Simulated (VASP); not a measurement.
# NaSi31C31 (a cell with a defect) in VASP: single point with PBEsol

Aim: the single point of NaSi31C31 (a cell with a defect) with PBEsol.

Everything below comes from runs of VASP 6.6.1. Logs are shortened: lines on timing, memory, paths and dates and some standing lists are left out, and cuts for length are marked.

## 1. The cell of the first run

The cell holds a defect, 63 atoms: a = 8.714 Å, b = 8.714 Å, c = 8.714 Å, α = 90.00°, β = 90.00°, γ = 90.00°.

## 2. Single point, PBEsol, collinear spin

INCAR

```
SYSTEM = NaSi31C31
ALGO = Normal
EDIFF = 1E-6
ENCUT = 520
GGA = PS
GGA_COMPAT = .FALSE.
ISIF = 2
ISMEAR = -1
ISPIN = 2
ISYM = 0
LASPH = .TRUE.
LCHARG = .FALSE.
LORBIT = 11
LREAL = Auto
LWAVE = .FALSE.
MAGMOM = 0.111 0 0 0 0 0 0 0.111 0 0 0 0 0 0 0 0.111 0 0 0 0 0 0 0 0.111 0 0 0 0 0 0 0 0.111 0 0 0 0 0 0 0.111 0 0.111 0 0 0 0 0 0 0 0 0.111 0 0 0 0 0 0 0 0 0 0.111 0 0 0
NBANDS = 168
NELM = 200
PREC = Accurate
SIGMA = 0.05
```

KPOINTS

```
Automatic mesh
0
Gamma
  1 1 1
  0.25 0.25 0.25
```

POSCAR

```
NaSi31C31
1.0
    8.7137060000      0.0000000000      0.0000000000
    0.0000000000      8.7137060000      0.0000000000
    0.0000000000      0.0000000000      8.7137060000
Si Na C
31 1 31
Direct
    0.9925550000      0.9926600000      0.9921570000
    0.0001480000      0.0000940000      0.5018550000
    0.0002220000      0.5021810000      0.9994780000
    0.9995080000      0.5008920000      0.5003500000
    0.5019310000      0.0001570000      0.9995300000
    0.5006660000      0.9995940000      0.5003770000
    0.5007680000      0.5009820000      0.9989100000
    0.2576370000      0.2577410000      0.9918110000
    0.2491120000      0.2492060000      0.5034990000
    0.2501780000      0.7488020000      0.9999450000
    0.2517610000      0.7504930000      0.4992990000
    0.7486770000      0.2503000000      0.9999040000
    0.7506340000      0.2514590000      0.4996320000
    0.7497620000      0.7499360000      0.9976690000
    0.7497010000      0.7499010000      0.5041270000
    0.2571990000      0.9931720000      0.2569430000
    0.2500450000      0.0006200000      0.7483100000
    0.2485520000      0.5032090000      0.2482740000
    0.2522050000      0.4990660000      0.7496160000
    0.7487340000      0.0005140000      0.2497250000
    0.7496690000      0.9983270000      0.7493130000
    0.7509870000      0.4999450000      0.2506080000
    0.7495600000      0.5046530000      0.7493010000
    0.9929750000      0.2575010000      0.2571210000
    0.0005020000      0.2501730000      0.7483490000
    0.0004600000      0.7489000000      0.2497160000
    0.9982950000      0.7497640000      0.7492810000
    0.5026710000      0.2484800000      0.2480250000
    0.4989410000      0.2521230000      0.7498270000
    0.4994750000      0.7510820000      0.2509080000
    0.5044350000      0.7497990000      0.7492600000
    0.4996800000      0.4989530000      0.4971670000
    0.1228530000      0.1230460000      0.6247440000
    0.1228780000      0.6253870000      0.1225130000
    0.1252150000      0.6259400000      0.6255600000
    0.6252600000      0.1230110000      0.1224640000
    0.6258190000      0.1252530000      0.6256070000
    0.6259670000      0.6261950000      0.1246340000
    0.6421620000      0.6423700000      0.6417310000
    0.3745950000      0.3748240000      0.1260860000
    0.3569790000      0.3568820000      0.6428140000
    0.3741990000      0.8789510000      0.1211510000
    0.3754950000      0.8761240000      0.6255350000
    0.8788460000      0.3743060000      0.1211170000
    0.8759530000      0.3757050000      0.6255480000
    0.8765870000      0.8767420000      0.1259520000
    0.8778330000      0.8779070000      0.6247200000
    0.3745730000      0.1267460000      0.3743770000
    0.3743300000      0.1216620000      0.8783110000
    0.3561120000      0.6442450000      0.3552440000
    0.3754760000      0.6260040000      0.8755290000
    0.8786190000      0.1217640000      0.3738920000
    0.8765580000      0.1264450000      0.8761820000
    0.8759590000      0.6260230000      0.3750960000
    0.8778570000      0.6252170000      0.8774310000
    0.1266900000      0.3747060000      0.3743560000
    0.1216340000      0.3743860000      0.8782650000
    0.1217270000      0.8787010000      0.3738880000
    0.1263310000      0.8767410000      0.8762190000
    0.6446800000      0.3555390000      0.3547870000
    0.6258690000      0.3756480000      0.8756060000
    0.6258950000      0.8761620000      0.3751390000
    0.6250750000      0.8780020000      0.8774260000
```

Potentials or basis: VASP PAW PBE potentials, release 64 (Si, Na_pv, C).

Run with:

```console
$ cat potpaw_PBE.64/Si/POTCAR potpaw_PBE.64/Na_pv/POTCAR potpaw_PBE.64/C/POTCAR > POTCAR
$ mpirun -np 1 vasp_std > vasp.out
```

OUTCAR:

```text
SYSTEM = NaSi31C31
   EDIFF = 1E-6
   ENCUT = 520
   GGA = PS
   ISIF = 2
   ISMEAR = -1
   ISPIN = 2
   ISYM = 0
   LASPH = .TRUE.
   LORBIT = 11
   LREAL = Auto
   NELM = 200
   PREC = Accurate

 ion  position               nearest neighbor table
   1  0.993  0.993  0.992-  59 1.84  46 1.84  53 1.84  14 2.99  21 2.99  27 2.99  26 3.09  25 3.09
                            17 3.09  20 3.09  10 3.09  12 3.09
   2  0.000  0.000  0.502-  47 1.85  33 1.85  58 1.87  52 1.87  17 3.06  25 3.06  27 3.07  21 3.07
                             9 3.07  15 3.08  13 3.09  11 3.09  16 3.09  24 3.10  26 3.10  20 3.10
   3  0.000  0.502  0.999-  55 1.85  34 1.86  57 1.86  44 1.87  10 3.06  26 3.06  18 3.06  27 3.07
                            14 3.07  22 3.08  23 3.09  19 3.09   8 3.09  24 3.10  25 3.10  12 3.10
   4  1.000  0.501  0.500-  54 1.88  45 1.88  35 1.89  56 1.91  24 3.00  27 3.07  22 3.07  13 3.07
                            26 3.07  25 3.07  15 3.07  23 3.07  18 3.09   9 3.09  11 3.09  19 3.09
   5  0.502  0.000  1.000-  63 1.85  36 1.86  49 1.86  42 1.86  28 3.06  12 3.06  20 3.06  21 3.07
                            14 3.07  30 3.08  31 3.08  29 3.09   8 3.09  16 3.10  17 3.10  10 3.10
   6  0.501  1.000  0.500-  43 1.88  62 1.88  37 1.89  48 1.91  16 3.00  21 3.07  30 3.07  11 3.07
                            17 3.07  31 3.07  20 3.07  15 3.07   9 3.09  28 3.09  13 3.09  29 3.09
   7  0.501  0.501  0.999-  51 1.88  61 1.88  38 1.89  40 1.91   8 3.00  19 3.07  29 3.07  14 3.07
                            10 3.07  23 3.07  31 3.07  12 3.07  18 3.09  28 3.09  22 3.09  30 3.09
   8  0.258  0.258  0.992-  57 1.85  49 1.85  40 1.86  29 2.98  19 2.98   7 3.00  25 3.09  17 3.09
                            28 3.09   3 3.09   5 3.09  18 3.09
   9  0.249  0.249  0.503-  41 1.80  33 1.88  48 1.90  56 1.90  17 3.04  25 3.04  19 3.06  29 3.06
[... 75 lines left out ...]
  62  0.626  0.876  0.375-  20 1.87   6 1.88  30 1.89  15 1.91
  63  0.625  0.878  0.877-   5 1.85  14 1.88  21 1.88  31 1.90

IMPORTANT INFORMATION: All symmetrisations will be switched off!
NOSYMM: (Re-)initialisation of all symmetry stuff for point group C_1.

----------------------------------------------------------------------------------------

                                     Primitive cell

  volume of cell :     661.6201

  direct lattice vectors                    reciprocal lattice vectors
     8.713706000  0.000000000  0.000000000     0.114761733  0.000000000  0.000000000
     0.000000000  8.713706000  0.000000000     0.000000000  0.114761733  0.000000000
     0.000000000  0.000000000  8.713706000     0.000000000  0.000000000  0.114761733

  length of vectors
     8.713706000  8.713706000  8.713706000     0.114761733  0.114761733  0.114761733

  position of ions in fractional coordinates (direct lattice)
     0.992555000  0.992660000  0.992157000
     0.000148000  0.000094000  0.501855000
     0.000222000  0.502181000  0.999478000
[... 228 lines left out ...]

 val. band max:        8.6943935640   @ k =   0.2500   0.2500   0.2500
 cond. band min:       9.3277294067   @ k =   0.2500   0.2500   0.2500
 fundamental gap:      0.6333358427
 Fermi energy:         8.7262656538

 spin component 1

 k-point     1 :       0.2500    0.2500    0.2500
  band No.  band energies     occupation
      1     -12.8163      1.00000
      2     -12.8135      1.00000
      3     -12.8112      1.00000
      4      -7.3201      1.00000
      5      -6.6056      1.00000
      6      -6.6035      1.00000
[... 557 lines left out ...]
    138      12.0027      0.00000
    139      12.0981      0.00000
 Fermi energy:         8.7262656538

 spin component 2

 k-point     1 :       0.2500    0.2500    0.2500
  band No.  band energies     occupation
      1     -12.8172      1.00000
      2     -12.8131      1.00000
      3     -12.8094      1.00000
      4      -7.3199      1.00000
      5      -6.6053      1.00000
      6      -6.6038      1.00000
[... 557 lines left out ...]
    138      12.0028      0.00000
    139      12.0983      0.00000
 [bands above 139 left out]

------------------------ aborting loop because EDIFF is reached ----------------------------------------

  FORCE on cell =-STRESS in cart. coord.  units (eV):
  Direction    XX          YY          ZZ          XY          YZ          ZX
  --------------------------------------------------------------------------------------
  -------------------------------------------------------------------------------------
  Total       14.3158870     14.3340330     14.3895951     -0.1814013     -0.3611677     -0.3460732
  in kB       34.6673093     34.7112518     34.8458006     -0.4392808     -0.8746025     -0.8380500
  external PRESSURE =      34.7414539 kB  Pullay stress =       0.0000000 kB

 VOLUME and BASIS-vectors are now :
 -----------------------------------------------------------------------------
  energy-cutoff  :      520.00
  volume of cell :      661.62
      direct lattice vectors                 reciprocal lattice vectors
     8.713706000  0.000000000  0.000000000     0.114761733  0.000000000  0.000000000
     0.000000000  8.713706000  0.000000000     0.000000000  0.114761733  0.000000000
     0.000000000  0.000000000  8.713706000     0.000000000  0.000000000  0.114761733

 POSITION                                       TOTAL-FORCE (eV/Angst)
 -----------------------------------------------------------------------------------
      8.64883      8.64975      8.64536         0.093341      0.103608      0.097028
      0.00129      0.00082      4.37302         0.048837      0.069328     -0.243206
      0.00193      4.37586      8.70916         0.046157     -0.188823      0.082593
      8.70942      4.36463      4.35990        -0.010128      0.056087      0.057221
      4.37368      0.00137      8.70961        -0.158152      0.071967      0.080195
      4.36266      8.71017      4.36014         0.075162     -0.000222      0.054625
[... 55 lines left out ...]
      5.45387      7.63462      3.26885        -0.016136     -0.096773      0.016578
      5.44672      7.65065      7.64563         0.076506     -0.123999     -0.129272
 -----------------------------------------------------------------------------------
    total drift:                                0.005403     -0.017540      0.001037

  FREE ENERGIE OF THE ION-ELECTRON SYSTEM (eV)
  ---------------------------------------------------
  free  energy   TOTEN  =      -484.9169854802 eV

  energy  without entropy=     -484.8053914251  energy(sigma->0) =     -484.86118845

 total charge

# of ion       s       p       d       tot
------------------------------------------
    1        0.738   0.929   0.000   1.667
    2        0.715   1.009   0.000   1.724
    3        0.715   1.009   0.000   1.724
    4        0.709   0.966   0.000   1.674
    5        0.715   1.010   0.000   1.725
    6        0.709   0.966   0.000   1.675
[... 55 lines left out ...]
   62        0.833   1.696   0.000   2.529
   63        0.838   1.713   0.000   2.551
--------------------------------------------------
tot         48.268  88.885   0.000 137.154

 magnetization (x)

# of ion       s       p       d       tot
------------------------------------------
    1        0.000   0.000   0.000   0.000
    2        0.000   0.000   0.000   0.000
    3       -0.000   0.000   0.000   0.000
    4       -0.000   0.000   0.000  -0.000
    5       -0.000   0.000   0.000   0.000
    6       -0.000  -0.000   0.000  -0.000
[... 55 lines left out ...]
   62       -0.000   0.000   0.000   0.000
   63        0.000   0.001   0.000   0.001
--------------------------------------------------
tot          0.000   0.009   0.000   0.009
```

It took 62 min on 1 thread of Intel Xeon 8259CL, shared host; peak memory 1.3 GiB.

What came out:

```yaml
Free_energy: -484.9170 eV
Pressure: 3.5 GPa
Largest_force: 0.510 eV/Å
Band_gap_on_the_k_mesh: 0.63 eV
Net_moment: 0.02 μB per cell
Valence_electrons_inside_the_program's_atomic_spheres: Si 1.67, 1.72, 1.73, 1.68, 1.66, 1.70, 1.69 (each value once); Na 6.24; C 2.56, 2.55, 2.52, 2.59, 2.57, 2.53 (each value once)
```

Forces on the atoms (eV/Å):
```
Si   0.093  0.104  0.097
Si   0.049  0.069 -0.243
Si   0.046 -0.189  0.083
Si  -0.010  0.056  0.057
Si  -0.158  0.072  0.080
Si   0.075  0.000  0.055
Si   0.070  0.060  0.023
Si   0.024  0.026  0.035
Si   0.097  0.101  0.006
Si   0.056  0.114  0.074
Si  -0.016 -0.041 -0.220
Si   0.112  0.060  0.082
Si  -0.060  0.023 -0.270
Si   0.034  0.031  0.115
Si   0.231  0.224 -0.392
Si   0.018 -0.031  0.034
Si   0.071  0.053  0.112
Si   0.172  0.130  0.150
Si  -0.082 -0.075  0.015
Si   0.105  0.085  0.076
Si   0.034  0.108  0.039
Si  -0.083 -0.233  0.035
Si   0.242 -0.384  0.232
Si  -0.036  0.010  0.025
Si   0.043  0.082  0.107
Si   0.064  0.107  0.077
Si   0.103  0.036  0.045
Si   0.191  0.194  0.177
Si  -0.059 -0.070  0.006
Si  -0.165 -0.075 -0.001
Si  -0.377  0.230  0.232
Na  -0.009 -0.004 -0.013
C   -0.043 -0.060 -0.002
C   -0.074 -0.030 -0.095
C    0.041 -0.034 -0.013
C   -0.041 -0.097 -0.101
C   -0.036  0.031 -0.001
C   -0.020 -0.008  0.014
C    0.035  0.033  0.039
C   -0.122 -0.116 -0.059
C    0.001  0.019  0.043
C   -0.009  0.020 -0.007
C    0.015 -0.098 -0.007
C    0.035  0.010 -0.020
C   -0.091  0.010  0.003
C   -0.134 -0.139  0.053
C   -0.111 -0.112  0.083
C   -0.123 -0.036 -0.099
C   -0.019  0.025 -0.027
C   -0.004  0.026  0.046
C    0.023 -0.027 -0.114
C    0.040 -0.025  0.025
C   -0.126  0.057 -0.136
C   -0.085 -0.002  0.020
C   -0.114  0.078 -0.129
C   -0.031 -0.103 -0.090
C    0.025 -0.002 -0.031
C   -0.009  0.023  0.015
C    0.063 -0.139 -0.143
C    0.013  0.022  0.042
C   -0.036  0.021 -0.122
C   -0.016 -0.097  0.017
C    0.077 -0.124 -0.129
```

Levels at points of the mesh, in eV from the valence-band top:
Spin up:
| k point | band 126 | band 127 | band 128 | band 129 | band 130 | band 131 |
| --- | --- | --- | --- | --- | --- | --- |
| (0.25, 0.25, 0.25) | -0.43 | -0.03 | 0.00 | 0.63 | 1.16 | 1.16 |
Spin down:
```csv
k point,band 126,band 127,band 128,band 129,band 130,band 131
"(0.25, 0.25, 0.25)",-0.41,-0.02,-0.01,0.63,1.16,1.16
```

Caveat: the PAW data sets were made with another functional, which shifts forces and pressure a little.
